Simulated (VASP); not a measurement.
# MgSe (F-43m) in VASP: further runs, part 2 of 2

VASP 6.6.1.

## 3. Single point, PBEsol

File INCAR:

```
PREC = Accurate ; ENCUT = 600
EDIFF = 1E-6 ; ISMEAR = 0
SIGMA = 0.02 ; LREAL = F
LASPH = T ; NELM = 120
ALGO = Normal ; ISIF = 2
LWAVE = F ; LCHARG = F
GGA = PS ; NBANDS = 11
GGA_COMPAT = F
```

File KPOINTS:

```
regular mesh
0
Gamma
  8 8 8
```

File POSCAR:

```
MgSe
1.0
    0.0000000000      2.9684320688      2.9684320688
    2.9684320688      0.0000000000      2.9684320688
    2.9684320688      2.9684320688      0.0000000000
Mg Se
1 1
Direct
    0.0000000000      0.0000000000      0.0000000000
    0.2500000000      0.2500000000      0.2500000000
```

Potentials or basis: VASP PAW PBE potentials, release 64 (Mg, Se).

Started as:

```bash
$ cat potpaw_PBE.64/Mg/POTCAR potpaw_PBE.64/Se/POTCAR > POTCAR
$ mpirun -np 1 vasp_std > vasp.out
```

OUTCAR:

```text
PREC = Accurate
   ENCUT = 600
   EDIFF = 1E-6
   ISMEAR = 0
   LREAL = F
   LASPH = T
   NELM = 120
   ISIF = 2
   GGA = PS

 ion  position               nearest neighbor table
   1  0.000  0.000  0.000-   2 2.57   2 2.57   2 2.57   2 2.57
   2  0.250  0.250  0.250-   1 2.57   1 2.57   1 2.57   1 2.57

  LATTYP: Found a face centered cubic cell.
 ALAT       =     5.9368641376

  Lattice vectors:

 A1 = (   0.0000000000,   2.9684320688,   2.9684320688)
 A2 = (   2.9684320688,   0.0000000000,   2.9684320688)
 A3 = (   2.9684320688,   2.9684320688,   0.0000000000)

Analysis of symmetry for initial positions (statically):
=====================================================================
 Subroutine PRICEL returns:
 Original cell was already a primitive cell.

 Routine SETGRP: Setting up the symmetry group for a
 face centered cubic supercell.

 Subroutine GETGRP returns: Found 24 space group operations
 (whereof 24 operations were pure point group operations)
 out of a pool of 48 trial point group operations.

The static configuration has the point symmetry T_d .

Analysis of symmetry for dynamics (positions and initial velocities):
=====================================================================
 Subroutine PRICEL returns:
 Original cell was already a primitive cell.

 Routine SETGRP: Setting up the symmetry group for a
 face centered cubic supercell.

 Subroutine GETGRP returns: Found 24 space group operations
 (whereof 24 operations were pure point group operations)
 out of a pool of 48 trial point group operations.

The dynamic configuration has the point symmetry T_d .

 Subroutine INISYM returns: Found 24 space group operations
 (whereof 24 operations are pure point group operations),
 and found     1 'primitive' translations

----------------------------------------------------------------------------------------

                                     Primitive cell

  volume of cell :      52.3132

[... 111 lines left out ...]
  Thomas-Fermi vector in A             =   1.995129
   LORBIT       =      0    0 simple, 1 ext, 2 COOP (PROOUT), +10 PAW based schemes
   GGA     = PS    functional components
   LHFCALC =     F    Hartree Fock is set to
   AEXX    =    0.0000 exact exchange contribution
   IVDW    =     0    specifies the selected vdW correction
   LEPSILON=     F    determine dielectric tensor
   LRPA    =     F    only Hartree local field effects (RPA)
 non-spin polarized calculation
 Gauss-broadening in eV      SIGMA  =   0.02
  energy-cutoff  :      600.00
  volume of cell :       52.31
 maximum number of plane-waves:      1807
 NGX is ok and might be reduce to    36
   NGX = 17   NGY = 17   NGZ = 17

 number of electron       8.0000000 magnetization

 Free energy of the ion-electron system (eV)
  ---------------------------------------------------
  ext. energy  EPLUGINS =         0.00000000
  ---------------------------------------------------
  free energy    TOTEN  =        -8.00604603 eV

  energy without entropy =       -8.00604603  energy(sigma->0) =       -8.00604603

 E-fermi :   0.7133     XC(G=0):  -8.3733

 val. band max:        0.6099503525   @ k =   0.0000   0.0000   0.0000
 cond. band min:       3.1324200617   @ k =   0.0000   0.0000   0.0000
 fundamental gap:      2.5224697092
 Fermi energy:         0.7132782996

 k-point     1 :       0.0000    0.0000    0.0000
  band No.  band energies     occupation
      1     -11.0303      2.00000
      2       0.6100      2.00000
      3       0.6100      2.00000
      4       0.6100      2.00000
      5       3.1324      0.00000
      6       7.6793      0.00000
      7       7.6793      0.00000
      8       7.6793      0.00000
      9      10.8690      0.00000
     10      10.8690      0.00000
     11      12.1808      0.00000
[... 309 lines left out ...]
 k-point    24 :      -0.3750    0.2500    0.1250
  band No.  band energies     occupation
      1     -10.3695      2.00000
      2      -2.3166      2.00000
      3      -0.8066      2.00000
      4      -0.1093      2.00000
      5       5.9561      0.00000
      6       6.3334      0.00000
      7       8.6522      0.00000
      8       8.8735      0.00000
      9      10.8105      0.00000
     10      12.4274      0.00000
     11      14.0034      0.00000

 [... further k-points ...]
[... 5 lines left out ...]
  --------------------------------------------------------------------------------------
  -------------------------------------------------------------------------------------
  Total        0.0009335      0.0009335      0.0009335      0.0000000      0.0000000      0.0000000
  in kB        0.0285902      0.0285902      0.0285902      0.0000000      0.0000000      0.0000000
  external PRESSURE =       0.0285902 kB  Pullay stress =       0.0000000 kB

 VOLUME and BASIS-vectors are now :
 -----------------------------------------------------------------------------
  energy-cutoff  :      600.00
  volume of cell :       52.31
      direct lattice vectors                 reciprocal lattice vectors
     0.000000000  2.968432069  2.968432069    -0.168439091  0.168439091  0.168439091
     2.968432069  0.000000000  2.968432069     0.168439091 -0.168439091  0.168439091
     2.968432069  2.968432069  0.000000000     0.168439091  0.168439091 -0.168439091

 POSITION                                       TOTAL-FORCE (eV/Angst)
 -----------------------------------------------------------------------------------
      0.00000      0.00000      0.00000        -0.000000     -0.000000     -0.000000
      1.48422      1.48422      1.48422         0.000000      0.000000      0.000000
 -----------------------------------------------------------------------------------
    total drift:                                0.000000      0.000000      0.000000

  FREE ENERGIE OF THE ION-ELECTRON SYSTEM (eV)
  ---------------------------------------------------
  free  energy   TOTEN  =        -8.0060460278 eV

  energy  without entropy=       -8.0060460278  energy(sigma->0) =       -8.00604603
```

stdout:

```text
POSCAR found type information on POSCAR MgSe
 POSCAR found :  2 types and       2 ions
 scaLAPACK will be used
 -----------------------------------------------------------------------------
|                                                                             |
|                                                                             |
|     You enforced a specific xc type in the INCAR file but a different       |
|     I HOPE YOU KNOW WHAT YOU ARE DOING!                                     |
|                                                                             |
 -----------------------------------------------------------------------------

 LDA part: xc-table for (Slater+PW92), standard interpolation
 POSCAR, INCAR and KPOINTS ok, starting setup
 FFT: planning ... GRIDC
 FFT: planning ... GRID_SOFT
 FFT: planning ... GRID
 WAVECAR not read
 entering main loop
```

It took 36 s on 1 thread of Intel Xeon 8259CL, shared host; peak memory 0.21 GiB.

Results:

| Quantity | Value |
| --- | --- |
| Free energy | -8.0060 eV |
| Pressure | 0.0 GPa |
| Band gap on the k mesh | 2.52 eV |

Caveat: the PAW data sets were made with another functional, which shifts forces and pressure a little.
